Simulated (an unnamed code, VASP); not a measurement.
# Two plane-wave programs on Rh

Contents of INCAR:

```
ALGO = Fast
EDIFF = 1E-7
ENCUT = 520
GGA = CA
ISIF = 2
ISMEAR = 0
LASPH = T
LCHARG = F
LREAL = F
LWAVE = F
NBANDS = 38
NELM = 80
PREC = Accurate
SIGMA = 0.15
```

KPOINTS

```
k-points
0
Gamma
  18 18 6
```

POSCAR

```
Rh
1.0
    2.5109757910      0.0000000000      0.0000000000
   -1.2554878955      2.3434807781      0.0000000000
    0.0000000000      0.0000000000      8.9849559882
Rh
4
Direct
    0.0000000000      0.0000000000      0.0000000000
    0.3333333333      0.6666666667      0.2500000000
    0.0000000000      0.0000000000      0.5000000000
    0.6666666667      0.3333333333      0.7500000000
```

Input for the unnamed code:

```yaml
crystal:
  lattice:
    - [2.510975791, 0.0, 0.0]
    - [-1.2554878955, 2.3434807781, 0.0]
    - [0.0, 0.0, 8.9849559882]
  atoms:
    - { symbol: Rh, position: [0.0, 0.0, 0.0] }
    - { symbol: Rh, position: [0.3333333333, 0.6666666667, 0.25] }
    - { symbol: Rh, position: [0.0, 0.0, 0.5] }
    - { symbol: Rh, position: [0.6666666667, 0.3333333333, 0.75] }
basis:
  ecutwfc: 420
kpoints:
  mp_grid: { grid: [18, 18, 6] }
hamiltonian:
  xc: lda
  pseudopotentials: { kind: paw, paw: { folder: soft_1 } }
scf:
  occupations: { method: gaussian, width: 0.15 }
output:
  forces: true
  stress: true
  eigenvalues: true
```

Change from the starting cell: strain +e along x and -e along y -0.0367, strain +e along z and -e/2 along x and y +0.0367.

Alike in both runs: task single point; functional LDA; k mesh 18 × 18 × 6; occupations gaussian, width 0.15 eV; no spin polarisation.

|  | VASP | unnamed code |
| --- | --- | --- |
| version | VASP 6.6.1 | unnamed code |
| potentials or method | VASP PAW LDA potentials, release 64 (Rh_pv) | scalar-relativistic, plane waves, PAW |
| plane-wave cutoff (eV) | 520 | 420 |
| valence electrons in the cell | 60 | 68 |

The unnamed code gave:

- gap on the k mesh at the Fermi level (eV): none
- pressure (GPa): 3.6
- traceless stress, the component that is largest in VASP (GPa): 24.81
- rms of the force components (eV/Å): 0.050

Estimate VASP's values.

gap on the k mesh at the Fermi level (eV): none; pressure (GPa): 4.5; traceless stress, the component that is largest in VASP (GPa): 24.89; rms of the force components (eV/Å): 0.052.

The unnamed code warns that its potentials were made for another functional, while VASP's fit it. LDA's correlation is that of Perdew and Zunger in VASP and of Perdew and Wang (1992) in the unnamed code. Atom by atom the forces differ by 0.001 eV/Å (rms over components). A gap of «none» marks a metal or a gap that the smearing closes. VASP's potentials hold 60 valence electrons a cell and the unnamed code's 68, so a difference there can come from the potentials and not from the codes.

How long it took:

- unnamed code: 30 s of wall time on 2 threads of an Arm Neoverse N1, started by `dft run input.yaml --threads 2 --pin off --max-ram 4096MiB --backend cpu --events-out ev --progress --plain --runs-dir out`.

Each run was timed once on a shared host, so it is rough. A run may also have computed things that aren't shown. The unnamed code was a development build. These times show the scale of the cost.
